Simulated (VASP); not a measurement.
Wanted: the native input for a VASP 6.6.1 run.

* Task: single point
* Functional: PBE
* Potentials or basis: VASP PAW PBE potentials, release 64 (In_d, W_sv, Se)
* Cutoff: 500 eV
* k mesh: 3 × 3 × 3
* Occupations: gaussian, width 0.15 eV
* Spin: no spin polarisation
* Dipole correction: no
* Further INCAR settings: ALGO = Normal; EDIFF = 1e-06; NBANDS = 38

The structure of In2WSe3 lies in POSCAR:

```
In2WSe3
1.0
    1.6600391793     -8.5070423049      0.0000000000
    1.6600391793      8.5070423049      0.0000000000
    0.0000000000      0.0000000000      5.2602207935
In W Se
2 1 3
Direct
    0.1537428366      0.8462571634      0.5000000000
    0.8462571634      0.1537428366      0.5000000000
    0.0000000000      0.0000000000      0.0000000000
    0.5000000000      0.5000000000      0.5000000000
    0.3848998332      0.6151001668      0.0000000000
    0.6151001668      0.3848998332      0.0000000000
```

The cell was generated, and may not be a known phase.

One way to write it, as run:

INCAR

```
SYSTEM = In2WSe3
ALGO = Normal
EDIFF = 1E-6
ENCUT = 500
GGA = PE
GGA_COMPAT = .FALSE.
ISIF = 2
ISMEAR = 0
LASPH = .TRUE.
LCHARG = .FALSE.
LREAL = .FALSE.
LWAVE = .FALSE.
NBANDS = 38
NELM = 120
PREC = Accurate
SIGMA = 0.15
```

KPOINTS

```
k-points
0
G
  3 3 3
  0 0 0
```

Potentials or basis: VASP PAW PBE potentials, release 64 (In_d, W_sv, Se).

Run with:

```bash
$ cat potpaw_PBE.64/In_d/POTCAR potpaw_PBE.64/W_sv/POTCAR potpaw_PBE.64/Se/POTCAR > POTCAR
$ mpirun -np 1 vasp_std > vasp.out
```

Results of the run:

```json
{"Pressure": "0.0 GPa", "Largest force": "0.041 eV/Å", "Band gap on the k mesh": "zero (bands 29 and 30 overlap by 0.06 eV)"}
```

Caveat: the k points lie up to 0.64 Å⁻¹ apart; spin-orbit coupling is left out, which moves the levels of the heavy elements.

Wall time 3.3 min on 1 thread of Intel Xeon 8481C (shared host), peak memory 0.41 GiB.
